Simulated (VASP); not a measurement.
# Ta2O5 (C2) in VASP: single point with LDA

Aim: the single point of Ta2O5 with LDA.

All numbers are computed with VASP 6.6.1; they aren't measurements. Logs are shortened: lines on timing, memory, paths and dates and some standing lists are left out, and cuts for length are marked.

**1. The cell of the first run**

The structure is monoclinic, space group C2 (No. 5). Conventional cell: a = 8.450 Å, b = 6.698 Å, c = 5.642 Å, α = 90.00°, β = 130.71°, γ = 90.00°. Within 2.4 Å of Ta (site symmetry 1) lie 5 O at 1.84 to 2.05 Å. Within 2.5 Å of O (site symmetry 2) lie 2 Ta at 1.90 Å. Within 2.5 Å of O (site symmetry 1) lie 2 Ta at 1.89 Å. O (site symmetry 1) has 2 Ta at 1.84 to 2.05 Å within 2.4 Å.

**2. Single point, LDA**

INCAR reads:

```
PREC = Accurate ; ENCUT = 700
EDIFF = 1E-6 ; ISMEAR = 0
SIGMA = 0.1 ; LREAL = False
LASPH = True ; NELM = 120
ALGO = Normal ; ISIF = 2
LWAVE = False ; LCHARG = True
LELF = True ; LVHAR = True
NBANDS = 37 ; GGA_COMPAT = False
```

KPOINTS reads:

```
Automatic mesh
0
Gamma
  4 4 4
```

POSCAR reads:

```
Ta2O5
1.0
    4.2223053287     -3.3490411901      0.1548895356
    4.2223053287      3.3490411901      0.1548895356
   -3.8340309524      0.0000000000      4.1394033053
Ta O
2 5
Direct
    0.2338949272      0.2029109145      0.1186715977
    0.7970890855      0.7661050728      0.8813284023
    0.5163595173      0.4836404827      0.5000000000
    0.5150649361      0.9844279443      0.9990477471
    0.9262990941      0.8952816158      0.7161148542
    0.1047183842      0.0737009059      0.2838851458
    0.0155720557      0.4849350639      0.0009522529
```

Potentials or basis: VASP PAW LDA potentials, release 64 (Ta_sv_GW, O).

The run is started by

```console
$ cat potpaw_LDA.64/Ta_sv_GW/POTCAR potpaw_LDA.64/O/POTCAR > POTCAR
$ mpirun -np 1 vasp_std > vasp.out
```

OUTCAR:

```text
PREC = Accurate
   ENCUT = 700
   EDIFF = 1E-6
   ISMEAR = 0
   LREAL = False
   LASPH = True
   NELM = 120
   ISIF = 2

 ion  position               nearest neighbor table
   1  0.234  0.203  0.119-   6 1.84   7 1.89   4 1.89   3 1.90   5 2.05   2 3.00
   2  0.797  0.766  0.881-   5 1.84   4 1.89   7 1.89   3 1.90   6 2.05   1 3.00
   3  0.516  0.484  0.500-   1 1.90   2 1.90
   4  0.515  0.984  0.999-   2 1.89   1 1.89
   5  0.926  0.895  0.716-   2 1.84   1 2.05
   6  0.105  0.074  0.284-   1 1.84   2 2.05
   7  0.016  0.485  0.001-   1 1.89   2 1.89

  LATTYP: Found a base centered monoclinic cell.
 ALAT       =     8.4502906594
 B/A-ratio  =     0.7926452060
 C/A-ratio  =     0.6676933473
 COS(beta)  =    -0.6521756873

  Lattice vectors:

 A1 = (   4.2223053287,  -3.3490411901,   0.1548895356)
 A2 = (   4.2223053287,   3.3490411901,   0.1548895356)
 A3 = (  -3.8340309524,   0.0000000000,   4.1394033053)

Analysis of symmetry for initial positions (statically):
=====================================================================
 Subroutine PRICEL returns:
 Original cell was already a primitive cell.

 Routine SETGRP: Setting up the symmetry group for a
 base centered monoclinic supercell.

 Subroutine GETGRP returns: Found  2 space group operations
 (whereof  2 operations were pure point group operations)
 out of a pool of  4 trial point group operations.

The static configuration has the point symmetry C_2 .

Analysis of symmetry for dynamics (positions and initial velocities):
=====================================================================
 Subroutine PRICEL returns:
 Original cell was already a primitive cell.

 Routine SETGRP: Setting up the symmetry group for a
 base centered monoclinic supercell.

 Subroutine GETGRP returns: Found  2 space group operations
 (whereof  2 operations were pure point group operations)
 out of a pool of  4 trial point group operations.

The dynamic configuration has the point symmetry C_2 .

 Subroutine INISYM returns: Found  2 space group operations
 (whereof  2 operations are pure point group operations),
 and found     1 'primitive' translations

----------------------------------------------------------------------------------------

                                     Primitive cell

  volume of cell :     121.0456

  direct lattice vectors                    reciprocal lattice vectors
     4.222305329 -3.349041190  0.154889536     0.114527378 -0.149296462  0.106078456
     4.222305329  3.349041190  0.154889536     0.114527378  0.149296462  0.106078456
    -3.834030952  0.000000000  4.139403305    -0.008570845  0.000000000  0.233642156

  length of vectors
     5.391468255  5.391468255  5.642202856     0.216006001  0.216006001  0.233799308

  position of ions in fractional coordinates (direct lattice)
     0.233894927  0.202910915  0.118671598
     0.797089085  0.766105073  0.881328402
     0.516359517  0.483640483  0.500000000
     0.515064936  0.984427944  0.999047747
     0.926299094  0.895281616  0.716114854
     0.104718384  0.073700906  0.283885146
     0.015572056  0.484935064  0.000952253

  ion indices of the primitive-cell ions
   primitive index   ion index
                 1           1
                 2           2
                 3           3
                 4           4
                 5           5
                 6           6
                 7           7

----------------------------------------------------------------------------------------

 KPOINTS: Automatic mesh

Automatic generation of k-mesh.
 Grid dimensions read from file:
 generate k-points for:    4    4    4

 Generating k-lattice:

  Cartesian coordinates                     Fractional coordinates (reciprocal lattice)
     0.028631844 -0.037324115  0.026519614     0.250000000  0.000000000  0.000000000
     0.028631844  0.037324115  0.026519614     0.000000000  0.250000000  0.000000000
    -0.002142711  0.000000000  0.058410539    -0.000000000 -0.000000000  0.250000000

  Length of vectors
     0.054001500  0.054001500  0.058449827

  Shift w.r.t. Gamma in fractional coordinates (k-lattice)
     0.000000000  0.000000000  0.000000000

 Subroutine IBZKPT returns following result:
 ===========================================

 Found     24 irreducible k-points:

 Following reciprocal coordinates:
            Coordinates               Weight
  0.000000  0.000000  0.000000      1.000000
  0.250000 -0.000000  0.000000      4.000000
  0.500000 -0.000000  0.000000      2.000000
  0.250000  0.250000 -0.000000      2.000000
  0.500000  0.250000  0.000000      4.000000
 -0.250000  0.250000  0.000000      2.000000
[... 16 lines left out ...]
 -0.250000  0.250000  0.500000      2.000000
  0.500000  0.500000  0.500000      1.000000
   k-points           NKPTS =     24   k-points in BZ     NKDIM =     24   number of bands    NBANDS=     37
   number of dos      NEDOS =    301   number of ions     NIONS =      7
   total plane-waves  NPLWV = 115200
   dimension x,y,z NGX =    48 NGY =   48 NGZ =   50
   dimension x,y,z NGXF=    96 NGYF=   96 NGZF=  100
   ions per type =               2   5
   NGX,Y,Z   is equivalent  to a cutoff of  14.80, 14.80, 14.73 a.u.
   NGXF,Y,Z  is equivalent  to a cutoff of  29.60, 29.60, 29.46 a.u.
 SYSTEM =  unknown system
   PREC   = accura    normal or accurate (medium, high low for compatibility)
   ISTART =      0    job   : 0-new  1-cont  2-samecut
   ICHARG =      2    charge: 1-file 2-atom 10-const
   ISPIN  =      1    spin polarized calculation?
   LNONCOLLINEAR =      F non collinear calculations
   LSORBIT =      F    spin-orbit coupling
   LASPH  =      T    aspherical Exc in radial PAW
   ENCUT  =  700.0 eV  51.45 Ry    7.17 a.u.  11.63 11.63 12.17*2*pi/ulx,y,z
   NELM   =    120;   NELMIN=  2; NELMDL= -5     # of ELM steps
   EDIFF  = 0.1E-05   stopping-criterion for ELM
   LREAL  =      F    real-space projection
[... 7 lines left out ...]
   TEBEG  =    0.0;   TEEND  =   0.0 temperature during run
   PSTRESS=    0.0 pullay stress
   NELECT =      56.0000    total number of electrons
   NUPDOWN=      -1.0000    fix difference up-down
   EMIN   =  10.00;   EMAX   =-10.00  energy-range for DOS
   EFERMI =   0.00;   METHOD = LEGACY
   ISMEAR =     0;   SIGMA  =   0.10  broadening in eV -4-tet -1-fermi 0-gaus
   EFERMI_NEDOS =   21; number of points for ismear=-14 and -15
   IALGO  =     38    algorithm
   IMIX   =      4    mixing-type and parameters
     AMIX     =   0.40;   BMIX     =  1.00
     AMIX_MAG =   1.60;   BMIX_MAG =  1.00
  volume/ion in A,a.u.               =      17.29       116.69
  Fermi-wavevector in a.u.,A,eV,Ry     =   1.266158  2.392691 21.812259  1.603156
  Thomas-Fermi vector in A             =   2.399373
   LORBIT       =      0    0 simple, 1 ext, 2 COOP (PROOUT), +10 PAW based schemes
   GGA     = CA    functional components
   LHFCALC =     F    Hartree Fock is set to
   AEXX    =    0.0000 exact exchange contribution
   IVDW    =     0    specifies the selected vdW correction
   LEPSILON=     F    determine dielectric tensor
   LRPA    =     F    only Hartree local field effects (RPA)
 non-spin polarized calculation
 Gauss-broadening in eV      SIGMA  =   0.10
  energy-cutoff  :      700.00
  volume of cell :      121.05
 maximum number of plane-waves:      5106
 NGX is ok and might be reduce to    48

 number of electron      55.9999997 magnetization

 Free energy of the ion-electron system (eV)
  ---------------------------------------------------
  ext. energy  EPLUGINS =         0.00000000
  ---------------------------------------------------
  free energy    TOTEN  =       -78.07680104 eV

  energy without entropy =      -78.07680104  energy(sigma->0) =      -78.07680104

 E-fermi :   0.6607     XC(G=0):  -9.3117

 val. band max:        0.1468526849   @ k =   0.0000   0.0000   0.0000
 cond. band min:       3.3054932710   @ k =   0.5000   0.5000   0.5000
 fundamental gap:      3.1586405861
 Fermi energy:         0.6607402372

 k-point     1 :       0.0000    0.0000    0.0000
  band No.  band energies     occupation
      1     -66.4202      2.00000
      2     -66.4001      2.00000
      3     -33.5958      2.00000
      4     -33.4115      2.00000
      5     -33.3298      2.00000
      6     -33.2993      2.00000
[... 29 lines left out ...]
     36       8.0723      0.00000
     37       8.7160      0.00000

 k-point     2 :       0.2500   -0.0000    0.0000
  band No.  band energies     occupation
      1     -66.4195      2.00000
      2     -66.4007      2.00000
      3     -33.5813      2.00000
      4     -33.4065      2.00000
      5     -33.3393      2.00000
      6     -33.3125      2.00000
[... 29 lines left out ...]
     36       7.6188      0.00000
     37       8.1561      0.00000

 k-point     3 :       0.5000   -0.0000    0.0000
  band No.  band energies     occupation
      1     -66.4188      2.00000
      2     -66.4015      2.00000
      3     -33.5663      2.00000
      4     -33.3996      2.00000
      5     -33.3440      2.00000
      6     -33.3256      2.00000
[... 29 lines left out ...]
     36       7.2211      0.00000
     37       7.6674      0.00000

 k-point     4 :       0.2500    0.2500   -0.0000
  band No.  band energies     occupation
      1     -66.4188      2.00000
      2     -66.4014      2.00000
      3     -33.5634      2.00000
      4     -33.4292      2.00000
      5     -33.3549      2.00000
      6     -33.2818      2.00000
[... 29 lines left out ...]
     36       8.0691      0.00000
     37       8.2251      0.00000
[... 683 lines left out ...]
      1     -66.4187      2.00000
      2     -66.4015      2.00000
      3     -33.5757      2.00000
      4     -33.4191      2.00000
      5     -33.3656      2.00000
      6     -33.2860      2.00000
[... 29 lines left out ...]
     36       7.7118      0.00000
     37       8.3972      0.00000

 k-point    23 :      -0.2500    0.2500    0.5000
  band No.  band energies     occupation
      1     -66.4188      2.00000
      2     -66.4015      2.00000
      3     -33.5670      2.00000
      4     -33.3869      2.00000
      5     -33.3686      2.00000
      6     -33.3128      2.00000
[... 29 lines left out ...]
     36       7.4996      0.00000
     37       7.9116      0.00000

 k-point    24 :       0.5000    0.5000    0.5000
  band No.  band energies     occupation
      1     -66.4180      2.00000
      2     -66.4022      2.00000
      3     -33.5557      2.00000
      4     -33.4407      2.00000
      5     -33.3694      2.00000
      6     -33.2700      2.00000
[... 29 lines left out ...]
     36       8.1287      0.00000
     37       8.4778      0.00000

------------------------ aborting loop because EDIFF is reached ----------------------------------------

  FORCE on cell =-STRESS in cart. coord.  units (eV):
  Direction    XX          YY          ZZ          XY          YZ          ZX
  --------------------------------------------------------------------------------------
  -------------------------------------------------------------------------------------
  Total        0.6780489      0.4036230      0.2497880      0.0000000      0.0000000      0.0881989
  in kB        8.9747564      5.3424141      3.3062317      0.0000000      0.0000000      1.1674134
  external PRESSURE =       5.8744674 kB  Pullay stress =       0.0000000 kB

 VOLUME and BASIS-vectors are now :
 -----------------------------------------------------------------------------
  energy-cutoff  :      700.00
  volume of cell :      121.05
      direct lattice vectors                 reciprocal lattice vectors
     4.222305329 -3.349041190  0.154889536     0.114527378 -0.149296462  0.106078456
     4.222305329  3.349041190  0.154889536     0.114527378  0.149296462  0.106078456
    -3.834030952  0.000000000  4.139403305    -0.008570845  0.000000000  0.233642156

 POSITION                                       TOTAL-FORCE (eV/Angst)
 -----------------------------------------------------------------------------------
      1.38934     -0.10377      0.55889         0.137624     -0.001200     -0.007004
      3.22124     -0.10377      3.89030        -0.137624     -0.001200      0.007004
      2.30529     -0.10958      2.22459         0.000000      0.002397     -0.000000
      2.50094      1.57192      4.36772        -0.001117     -0.000094      0.001367
      4.94566     -0.10388      3.24643         0.163021      0.000096     -0.136149
     -0.33508     -0.10388      1.20275        -0.163021      0.000096      0.136149
      2.10964      1.57192      0.08147         0.001117     -0.000094     -0.001367
 -----------------------------------------------------------------------------------
    total drift:                               -0.000000      0.000018      0.000000

  FREE ENERGIE OF THE ION-ELECTRON SYSTEM (eV)
  ---------------------------------------------------
  free  energy   TOTEN  =       -78.0768010382 eV

  energy  without entropy=      -78.0768010382  energy(sigma->0) =      -78.07680104
```

It took 5.2 min on 1 thread of AMD EPYC 7R13 (Zen 3), shared host; peak memory 0.32 GiB.

Results:

```
Free energy            : -78.0768 eV
Pressure               : 0.6 GPa
Largest force          : 0.212 eV/Å
Band gap on the k mesh : 3.16 eV (least direct gap 3.31 eV)
```

Forces in eV/Å, atoms in the order of the input:
```
Ta   0.138 -0.001 -0.007
Ta  -0.138 -0.001  0.007
O    0.000  0.002  0.000
O   -0.001  0.000  0.001
O    0.163  0.000 -0.136
O   -0.163  0.000  0.136
O    0.001  0.000 -0.001
```

Caveat: spin-orbit coupling is left out, which moves the levels of the heavy elements. A k mesh can miss the band edges.
